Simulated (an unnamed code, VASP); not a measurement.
**Two plane-wave programs on Cu16O**

```
Cu O
1.0
     5.10531    0.00000    0.00000
     2.55266    4.42133    0.00000
     0.00000    0.00000   22.75270
Cu O
16 1
Direct
  0.00000 0.00000 0.10988
  0.50000 0.00000 0.10988
  0.00000 0.50000 0.10988
  0.50000 0.50000 0.10988
  0.16667 0.16667 0.20148
  0.66667 0.16667 0.20148
  0.16667 0.66667 0.20148
  0.66667 0.66667 0.20148
  0.83560 0.33221 0.28990
  0.33220 0.33221 0.28991
  0.83333 0.83334 0.29293
  0.33220 0.83561 0.28990
  0.99464 0.99462 0.38278
  0.51077 0.99464 0.38278
  0.99464 0.51076 0.38279
  0.50002 0.50001 0.37573
  0.16667 0.16666 0.43132
```

Alike in both runs: task single point; functional RPBE; k mesh 6 × 6 × 1; occupations methfessel-paxton of order 1, width 0.1 eV; no spin polarisation.

```csv
,VASP,unnamed code
version,VASP 6.6.1,unnamed code
potentials or method,"VASP PAW PBE potentials, release 64 (Cu, O)","scalar-relativistic, plane waves, PAW"
plane-wave cutoff (eV),520,420
valence electrons in the cell,182,310
```

The unnamed code gave:

| Property | Result |
| --- | --- |
| rms of the force components (eV/Å) | 0.136 |

**Question.** Which values does VASP return?

**Answer.** rms of the force components (eV/Å): 0.150.

VASP's potentials were made for PBE, not for RPBE. Atom by atom the forces differ by 0.026 eV/Å (rms over components). VASP's potentials hold 182 valence electrons a cell and the unnamed code's 310, so a difference there can come from the potentials and not from the codes. The unnamed code's warnings: near symmetry operation missed by atoms.

How long it took:

|  | VASP | unnamed code |
| --- | --- | --- |
| wall time | not given | 7.2 s |
| run on | 4 cores (one MPI rank each) | 2 threads |
| processor | Intel Xeon Platinum 8488C (Sapphire Rapids) | AMD EPYC 7R13 (Zen 3) |
| GPUs | none | 1 NVIDIA H100 GPU |
| launch command | `mpirun -np 4 vasp_std > vasp.out` | not recorded |

Each run was timed once on a shared host, so it is rough. A time includes anything else that the run computed. The unnamed code was a development build.
